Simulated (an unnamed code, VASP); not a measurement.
CuAg2Cl4 in VASP and in the unnamed code

Contents of INCAR:

```
PREC = Accurate
ENCUT = 600
EDIFF = 1E-6
ISMEAR = -1
SIGMA = 0.1
LREAL = False
LASPH = True
NELM = 120
ALGO = Normal
ISIF = 2
LWAVE = False
LCHARG = False
GGA = PE
NBANDS = 40
GGA_COMPAT = False
```

File KPOINTS:

```
regular mesh
0
Gamma
  6 6 6
```

The input POSCAR:

```
CuAg2Cl4
1.0
    5.5627840000      0.0000000000      0.0000000000
    0.0000000000      5.5627840000      0.0000000000
    0.0000000000      0.0000000000      5.5627840000
Cu Ag Cl
1 2 4
Direct
    0.0000000000      0.0000000000      0.0000000000
    0.0000000000      0.5000000000      0.5000000000
    0.5000000000      0.0000000000      0.5000000000
    0.2700000000      0.2700000000      0.2250000000
    0.2700000000      0.7300000000      0.7750000000
    0.7300000000      0.7300000000      0.2250000000
    0.7300000000      0.2700000000      0.7750000000
```

Input for the unnamed code:

```yaml
crystal:
  lattice:
    - [5.562784, 0.0, 0.0]
    - [0.0, 5.562784, 0.0]
    - [0.0, 0.0, 5.562784]
  atoms:
    - { symbol: Cu, position: [0.0, 0.0, 0.0] }
    - { symbol: Ag, position: [0.0, 0.5, 0.5] }
    - { symbol: Ag, position: [0.5, 0.0, 0.5] }
    - { symbol: Cl, position: [0.27, 0.27, 0.225] }
    - { symbol: Cl, position: [0.27, 0.73, 0.775] }
    - { symbol: Cl, position: [0.73, 0.73, 0.225] }
    - { symbol: Cl, position: [0.73, 0.27, 0.775] }
  symmetry: { tolerance: 0.0003 }
kpoints:
  mp_grid: { grid: [6, 6, 6], shift: [0, 0, 0] }
  band_path:
    path:
      - [0.0, 0.0, 0.0]
      - [0.0, 0.5, 0.0]
      - [0.5, 0.5, 0.0]
      - [0.0, 0.0, 0.0]
      - [0.0, 0.0, 0.5]
      - [0.0, 0.5, 0.5]
      - [0.5, 0.5, 0.5]
      - [0.0, 0.0, 0.5]
    npoints: 7
magnetization:
  spin_polarized: false
scf:
  occupations: { method: fermi_dirac }
  lower_state_search: "off"
  max_iter: 200
hamiltonian:
  pseudopotentials: { kind: paw }
  xc: pbe
basis:
  ecutwfc: 420
  fft_grid_basis: typed
output:
  forces: true
  stress: true
  eigenvalues: true
  bader: true
  populations: true
  elf: true
  write_potential: true
  volumetric_format: npy
  dos:
    e_range: [-12, 8]
    de: 0.05
    projected: { site_lists: { Ag: [Ag], Cl: [Cl], Cu: [Cu] } }
checkpoint:
  read: saved_state
```

Alike in both runs: task single point; functional PBE; k mesh 6 × 6 × 6; no spin polarisation.

```csv
,VASP,unnamed code
version,VASP 6.6.1,unnamed code
potentials or method,"VASP PAW PBE potentials, release 64 (Cu, Ag, Cl), cutoff 600 eV",PAW plane waves
occupations,"fermi-dirac, width 0.1 eV",fermi-dirac
valence electrons in the cell,61,85
```

The unnamed code gave:

* pressure (GPa): 0.5
* traceless stress, the component that is largest in VASP (GPa): 0.67
* rms of the force components (eV/Å): 0.418

Question: Estimate VASP's values.

Answer: Pressure (GPa): 0.5; traceless stress, the component that is largest in VASP (GPa): 0.66; rms of the force components (eV/Å): 0.413.

Atom by atom the forces differ by 0.006 eV/Å (rms over components). VASP's potentials hold 61 valence electrons a cell and the unnamed code's 85, so a difference there can come from the potentials and not from the codes.
